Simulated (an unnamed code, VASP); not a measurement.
## Two plane-wave programs on Rh

Contents of INCAR:

```
PREC = Accurate
ENCUT = 500
EDIFF = 1E-6
ISMEAR = 0
SIGMA = 0.15
LREAL = False
LASPH = True
NELM = 120
ALGO = Normal
ISIF = 2
LWAVE = False
LCHARG = True
GGA = PE
LELF = True
LVHAR = True
NBANDS = 22
GGA_COMPAT = False
```

File KPOINTS:

```
Automatic mesh
0
Gamma
  21 21 12
```

Contents of POSCAR:

```
Rh
1.0
    2.7782838484      0.0000000000      0.0000000000
   -1.3891419242      2.4060643917      0.0000000000
    0.0000000000      0.0000000000      4.4710857021
Rh
2
Direct
    0.6666666667      0.3333333333      0.7500000000
    0.3333333333      0.6666666667      0.2500000000
```

Input for the unnamed code:

```yaml
crystal:
  lattice:
    - [2.7782838484, 0.0, 0.0]
    - [-1.3891419242, 2.4060643917, 0.0]
    - [0.0, 0.0, 4.4710857021]
  atoms:
    - { symbol: Rh, position: [0.6666666667, 0.3333333333, 0.75] }
    - { symbol: Rh, position: [0.3333333333, 0.6666666667, 0.25] }
basis:
  ecutwfc: 420
kpoints:
  mp_grid: { grid: [21, 21, 12] }
hamiltonian:
  xc: pbe
  pseudopotentials: { kind: paw, paw: { folder: soft_1 } }
scf:
  occupations: { method: gaussian, width: 0.15 }
  lower_state_search: "off"
output:
  forces: true
  stress: true
  eigenvalues: true
```

Alike in both runs: task single point; functional PBE; k mesh 21 × 21 × 12; occupations gaussian, width 0.15 eV; no spin polarisation.

```csv
,VASP,unnamed code
version,VASP 6.6.1,unnamed code
potentials or method,"VASP PAW PBE potentials, release 64 (Rh_pv)","scalar-relativistic, plane waves, PAW"
plane-wave cutoff (eV),500,420
valence electrons in the cell,30,34
```

|  | VASP | unnamed code | unnamed code less VASP |
| --- | --- | --- | --- |
| gap on the k mesh at the Fermi level (eV) | none | none | - |
| pressure (GPa) | -12.6 | -12.6 | -0.04 |

A gap of «none» marks a metal or a gap that the smearing closes. VASP's potentials hold 30 valence electrons a cell and the unnamed code's 34, so a difference there can come from the potentials and not from the codes.

Run times:

|  | unnamed code | VASP |
| --- | --- | --- |
| wall time | 8.3 s | not given |
| run on | 2 threads | 1 core |
| processor | Arm Neoverse N1 | Intel Xeon Platinum 8488C (Sapphire Rapids) |
| launch command | `dft run input.yaml --threads 2 --pin off --max-ram 4096MiB --backend cpu --events-out ev --progress --plain --runs-dir out` | `mpirun -np 1 vasp_std > vasp.out` |

Each run was timed once on a shared host, so it is rough. A time includes anything else that the run computed. The unnamed code was a development build. These times show the scale of the cost.
